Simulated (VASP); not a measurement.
# KTiB4 (P6/mmm) in VASP: single point with PBE

Aim: the single point of KTiB4 with PBE.

Program: VASP 6.6.1. These are calculated values, not measurements. Logs are shortened: lines on timing, memory, paths and dates and some standing lists are left out, and cuts for length are marked.

**1. The cell of the first run**

The structure is hexagonal, space group P6/mmm (No. 191). Conventional cell: a = 3.100 Å, b = 3.100 Å, c = 6.872 Å, α = 90.00°, β = 90.00°, γ = 120.00°. K (site symmetry 6/mmm) has 12 B at 2.56 Å and 6 K at 3.10 Å and 2 Ti at 3.44 Å within 3.5 Å. Ti (site symmetry 6/mmm) has 12 B at 2.40 Å and 6 Ti at 3.10 Å within 3.2 Å. B (site symmetry 3m) has 3 B at 1.79 Å and 3 Ti at 2.40 Å and 3 K at 2.56 Å within 2.6 Å.

**2. Single point, PBE**

Input file INCAR:

```
  PREC = Accurate
  ENCUT = 500
  EDIFF = 1E-6
  ISMEAR = 0
  SIGMA = 0.1
  LREAL = F
  LASPH = T
  NELM = 120
  ALGO = Normal
  ISIF = 2
  LWAVE = F
  LCHARG = F
  GGA = PE
  NBANDS = 26
  GGA_COMPAT = F
```

Input file KPOINTS:

```
regular mesh
0
Gamma
  6 6 4
```

Input file POSCAR:

```
KTiB4
1.0
    3.1000000000      0.0000000000      0.0000000000
   -1.5500000000      2.6846787500      0.0000000000
    0.0000000000      0.0000000000      6.8719273800
K Ti B
1 1 4
Direct
    0.0000000000      0.0000000000      0.5000000000
    0.0000000000      0.0000000000      0.0000000000
    0.3333333300      0.6666666700      0.7671686700
    0.6666666700      0.3333333300      0.7671686700
    0.3333333300      0.6666666700      0.2328313300
    0.6666666700      0.3333333300      0.2328313300
```

Potentials or basis: VASP PAW PBE potentials, release 64 (K_sv, Ti_sv, B).

Started as:

```sh
> cat potpaw_PBE.64/K_sv/POTCAR potpaw_PBE.64/Ti_sv/POTCAR potpaw_PBE.64/B/POTCAR > POTCAR
> mpirun -np 1 vasp_std > vasp.out
```

OUTCAR:

```text
PREC = Accurate
   ENCUT = 500
   EDIFF = 1E-6
   ISMEAR = 0
   LREAL = F
   LASPH = T
   NELM = 120
   ISIF = 2
   GGA = PE

 ion  position               nearest neighbor table
   1  0.000  0.000  0.500-   3 2.56   4 2.56   5 2.56   6 2.56   3 2.56   5 2.56   4 2.56   6 2.56
                             4 2.56   6 2.56   3 2.56   5 2.56
   2  0.000  0.000  0.000-   3 2.40   4 2.40   5 2.40   6 2.40   3 2.40   5 2.40   4 2.40   6 2.40
                             4 2.40   6 2.40   3 2.40   5 2.40
   3  0.333  0.667  0.767-   4 1.79   4 1.79   4 1.79   2 2.40   2 2.40   2 2.40   1 2.56   1 2.56
                             1 2.56
   4  0.667  0.333  0.767-   3 1.79   3 1.79   3 1.79   2 2.40   2 2.40   2 2.40   1 2.56   1 2.56
                             1 2.56
   5  0.333  0.667  0.233-   6 1.79   6 1.79   6 1.79   2 2.40   2 2.40   2 2.40   1 2.56   1 2.56
                             1 2.56
   6  0.667  0.333  0.233-   5 1.79   5 1.79   5 1.79   2 2.40   2 2.40   2 2.40   1 2.56   1 2.56
                             1 2.56

  LATTYP: Found a hexagonal cell.
 ALAT       =     3.1000000000
 C/A-ratio  =     2.2167507677

  Lattice vectors:

 A1 = (   3.1000000000,   0.0000000000,   0.0000000000)
 A2 = (  -1.5500000000,   2.6846787500,   0.0000000000)
 A3 = (   0.0000000000,   0.0000000000,   6.8719273800)

Analysis of symmetry for initial positions (statically):
=====================================================================
 Subroutine PRICEL returns:
 Original cell was already a primitive cell.

 Routine SETGRP: Setting up the symmetry group for a
 hexagonal supercell.

 Subroutine GETGRP returns: Found 24 space group operations
 (whereof 24 operations were pure point group operations)
 out of a pool of 24 trial point group operations.

The static configuration has the point symmetry D_6h.

Analysis of symmetry for dynamics (positions and initial velocities):
=====================================================================
 Subroutine PRICEL returns:
 Original cell was already a primitive cell.

 Routine SETGRP: Setting up the symmetry group for a
 hexagonal supercell.

 Subroutine GETGRP returns: Found 24 space group operations
 (whereof 24 operations were pure point group operations)
 out of a pool of 24 trial point group operations.

The dynamic configuration has the point symmetry D_6h.

 Subroutine INISYM returns: Found 24 space group operations
 (whereof 24 operations are pure point group operations),
 and found     1 'primitive' translations

----------------------------------------------------------------------------------------

                                     Primitive cell

  volume of cell :      57.1916

  direct lattice vectors                    reciprocal lattice vectors
     3.100000000  0.000000000  0.000000000     0.322580645  0.186242022  0.000000000
    -1.550000000  2.684678750  0.000000000     0.000000000  0.372484045  0.000000000
     0.000000000  0.000000000  6.871927380     0.000000000  0.000000000  0.145519582

  length of vectors
     3.100000000  3.099999999  6.871927380     0.372484045  0.372484045  0.145519582

  position of ions in fractional coordinates (direct lattice)
     0.000000000  0.000000000  0.500000000
     0.000000000  0.000000000  0.000000000
     0.333333330  0.666666670  0.767168670
     0.666666670  0.333333330  0.767168670
     0.333333330  0.666666670  0.232831330
     0.666666670  0.333333330  0.232831330

  ion indices of the primitive-cell ions
   primitive index   ion index
                 1           1
                 2           2
                 3           3
                 4           4
                 5           5
                 6           6

----------------------------------------------------------------------------------------

 KPOINTS: regular mesh

Automatic generation of k-mesh.
 Grid dimensions read from file:
 generate k-points for:    6    6    4

 Generating k-lattice:

  Cartesian coordinates                     Fractional coordinates (reciprocal lattice)
     0.053763441  0.031040337  0.000000000     0.166666667  0.000000000  0.000000000
     0.000000000  0.062080674  0.000000000     0.000000000  0.166666667  0.000000000
     0.000000000  0.000000000  0.036379896     0.000000000  0.000000000  0.250000000

  Length of vectors
     0.062080674  0.062080674  0.036379896

  Shift w.r.t. Gamma in fractional coordinates (k-lattice)
     0.000000000  0.000000000  0.000000000

 Subroutine IBZKPT returns following result:
 ===========================================

 Found     21 irreducible k-points:

 Following reciprocal coordinates:
            Coordinates               Weight
  0.000000  0.000000  0.000000      1.000000
  0.166667  0.000000  0.000000      6.000000
  0.333333  0.000000  0.000000      6.000000
  0.500000  0.000000  0.000000      3.000000
  0.166667  0.166667  0.000000      6.000000
  0.333333  0.166667  0.000000     12.000000
[... 13 lines left out ...]
  0.333333  0.166667  0.500000     12.000000
  0.333333  0.333333  0.500000      2.000000
   k-points           NKPTS =     21   k-points in BZ     NKDIM =     21   number of bands    NBANDS=     26
   number of dos      NEDOS =    301   number of ions     NIONS =      6
   total plane-waves  NPLWV =  28800
   dimension x,y,z NGX =    24 NGY =   24 NGZ =   50
   dimension x,y,z NGXF=    48 NGYF=   48 NGZF=  100
   ions per type =               1   1   4
   NGX,Y,Z   is equivalent  to a cutoff of  12.87, 12.87, 12.10 a.u.
   NGXF,Y,Z  is equivalent  to a cutoff of  25.74, 25.74, 24.19 a.u.
 SYSTEM =  unknown system
   PREC   = accura    normal or accurate (medium, high low for compatibility)
   ISTART =      0    job   : 0-new  1-cont  2-samecut
   ICHARG =      2    charge: 1-file 2-atom 10-const
   ISPIN  =      1    spin polarized calculation?
   LNONCOLLINEAR =      F non collinear calculations
   LSORBIT =      F    spin-orbit coupling
   LASPH  =      T    aspherical Exc in radial PAW
   ENCUT  =  500.0 eV  36.75 Ry    6.06 a.u.   5.65  5.65 12.53*2*pi/ulx,y,z
   NELM   =    120;   NELMIN=  2; NELMDL= -5     # of ELM steps
   EDIFF  = 0.1E-05   stopping-criterion for ELM
   LREAL  =      F    real-space projection
   EDIFFG = 0.1E-04   stopping-criterion for IOM
   NSW    =      0    number of steps for IOM
   IBRION =     -1    ionic relax: 0-MD 1-quasi-New 2-CG
   NFREE  =      0    steps in history (QN), initial steepest desc. (CG)
   ISIF   =      2    stress and relaxation
   ISYM   =      2    0-nonsym 1-usesym 2-fastsym
   POTIM  = 0.5000    time-step for ionic-motion
   TEBEG  =    0.0;   TEEND  =   0.0 temperature during run
   PSTRESS=    0.0 pullay stress
   NELECT =      33.0000    total number of electrons
   NUPDOWN=      -1.0000    fix difference up-down
   EMIN   =  10.00;   EMAX   =-10.00  energy-range for DOS
   EFERMI =   0.00;   METHOD = LEGACY
   ISMEAR =     0;   SIGMA  =   0.10  broadening in eV -4-tet -1-fermi 0-gaus
   EFERMI_NEDOS =   21; number of points for ismear=-14 and -15
   IALGO  =     38    algorithm
   IMIX   =      4    mixing-type and parameters
     AMIX     =   0.40;   BMIX     =  1.00
     AMIX_MAG =   1.60;   BMIX_MAG =  1.00
  volume/ion in A,a.u.               =       9.53        64.32
  Fermi-wavevector in a.u.,A,eV,Ry     =   1.362915  2.575535 25.273311  1.857536
  Thomas-Fermi vector in A             =   2.489363
   LORBIT       =      0    0 simple, 1 ext, 2 COOP (PROOUT), +10 PAW based schemes
   GGA     = PE    functional components
   LHFCALC =     F    Hartree Fock is set to
   AEXX    =    0.0000 exact exchange contribution
   IVDW    =     0    specifies the selected vdW correction
   LEPSILON=     F    determine dielectric tensor
   LRPA    =     F    only Hartree local field effects (RPA)
 non-spin polarized calculation
 Gauss-broadening in eV      SIGMA  =   0.10
  energy-cutoff  :      500.00
  volume of cell :       57.19
 maximum number of plane-waves:      1466
 NGX is ok and might be reduce to    24

 number of electron      33.0000000 magnetization

 Free energy of the ion-electron system (eV)
  ---------------------------------------------------
  ext. energy  EPLUGINS =         0.00000000
  ---------------------------------------------------
  free energy    TOTEN  =       -34.64230197 eV

  energy without entropy =      -34.63274792  energy(sigma->0) =      -34.63752494

 E-fermi :   6.4104     XC(G=0): -11.9677

 val. band max:        6.3908912508   @ k =   0.3333   0.1667   0.5000
 cond. band min:       6.7470702900   @ k =   0.3333   0.3333   0.2500
 fundamental gap:      0.3561790392
 Fermi energy:         6.4104345792

 k-point     1 :       0.0000    0.0000    0.0000
  band No.  band energies     occupation
      1     -50.1178      2.00000
      2     -26.5657      2.00000
      3     -26.1489      2.00000
      4     -26.1489      2.00000
      5     -22.8296      2.00000
      6      -7.8185      2.00000
[... 18 lines left out ...]
     25      13.5470      0.00000
     26      13.8863      0.00000

 k-point     2 :       0.1667    0.0000    0.0000
  band No.  band energies     occupation
      1     -50.1080      2.00000
      2     -26.5505      2.00000
      3     -26.2278      2.00000
      4     -26.1668      2.00000
      5     -22.7251      2.00000
      6      -7.5517      2.00000
[... 18 lines left out ...]
     25      14.1993      0.00000
     26      14.6477      0.00000

 k-point     3 :       0.3333    0.0000    0.0000
  band No.  band energies     occupation
      1     -50.0881      2.00000
      2     -26.5199      2.00000
      3     -26.3828      2.00000
      4     -26.2026      2.00000
      5     -22.5061      2.00000
      6      -7.3949      2.00000
[... 485 lines left out ...]
 k-point    20 :       0.3333    0.1667    0.5000
  band No.  band energies     occupation
      1     -50.0781      2.00000
      2     -26.5049      2.00000
      3     -26.4192      2.00000
      4     -26.2614      2.00000
      5     -22.3914      2.00000
      6      -7.6138      2.00000
[... 18 lines left out ...]
     25      15.4110      0.00000
     26      16.1543      0.00000

 k-point    21 :       0.3333    0.3333    0.5000
  band No.  band energies     occupation
      1     -50.0732      2.00000
      2     -26.4972      2.00000
      3     -26.3643      2.00000
      4     -26.3643      2.00000
      5     -22.3338      2.00000
      6      -7.1786      2.00000
[... 18 lines left out ...]
     25      15.5554      0.00000
     26      16.4626      0.00000

------------------------ aborting loop because EDIFF is reached ----------------------------------------

  FORCE on cell =-STRESS in cart. coord.  units (eV):
  Direction    XX          YY          ZZ          XY          YZ          ZX
  --------------------------------------------------------------------------------------
  -------------------------------------------------------------------------------------
  Total        1.9645811      1.9645811     19.1715488      0.0000000     -0.0000000      0.0000000
  in kB       55.0361408     55.0361407    537.0753255      0.0000000     -0.0000000      0.0000000
  external PRESSURE =     215.7158690 kB  Pullay stress =       0.0000000 kB

 VOLUME and BASIS-vectors are now :
 -----------------------------------------------------------------------------
  energy-cutoff  :      500.00
  volume of cell :       57.19
      direct lattice vectors                 reciprocal lattice vectors
     3.100000000  0.000000000  0.000000000     0.322580645  0.186242022  0.000000000
    -1.550000000  2.684678750  0.000000000     0.000000000  0.372484045  0.000000000
     0.000000000  0.000000000  6.871927380     0.000000000  0.000000000  0.145519582

 POSITION                                       TOTAL-FORCE (eV/Angst)
 -----------------------------------------------------------------------------------
      0.00000      0.00000      3.43596        -0.000000      0.000000      0.000000
      0.00000      0.00000      0.00000        -0.000000      0.000000      0.000000
     -0.00000      1.78979      5.27193        -0.000000     -0.000000      2.618813
      1.55000      0.89489      5.27193         0.000000     -0.000000      2.618813
     -0.00000      1.78979      1.60000         0.000000     -0.000000     -2.618813
      1.55000      0.89489      1.60000         0.000000      0.000000     -2.618813
 -----------------------------------------------------------------------------------
    total drift:                               -0.000000     -0.000000     -0.000000

  FREE ENERGIE OF THE ION-ELECTRON SYSTEM (eV)
  ---------------------------------------------------
  free  energy   TOTEN  =       -34.6423019689 eV

  energy  without entropy=      -34.6327479151  energy(sigma->0) =      -34.63752494
```

It took 41 s on 1 thread of Intel Xeon 8481C, shared host; peak memory 0.18 GiB.

What came out:

- Free energy: -34.6423 eV
- Pressure: 21.6 GPa
- Largest force: 2.619 eV/Å
- Band gap on the k mesh: zero (an odd number of electrons rules out a gap without spin polarisation)

Forces on the atoms (eV/Å):
```
K    0.000  0.000  0.000
Ti   0.000  0.000  0.000
B    0.000  0.000  2.619
B    0.000  0.000  2.619
B    0.000  0.000 -2.619
B    0.000  0.000 -2.619
```

Caveat: the k points lie up to 0.39 Å⁻¹ apart, too coarse for converged energies and pressures of a metal; an odd number of electrons without spin polarisation forces a metal; a magnetic or distorted state may lie lower.

The gap in the log of VASP goes by the Fermi energy; the results here count the filled bands.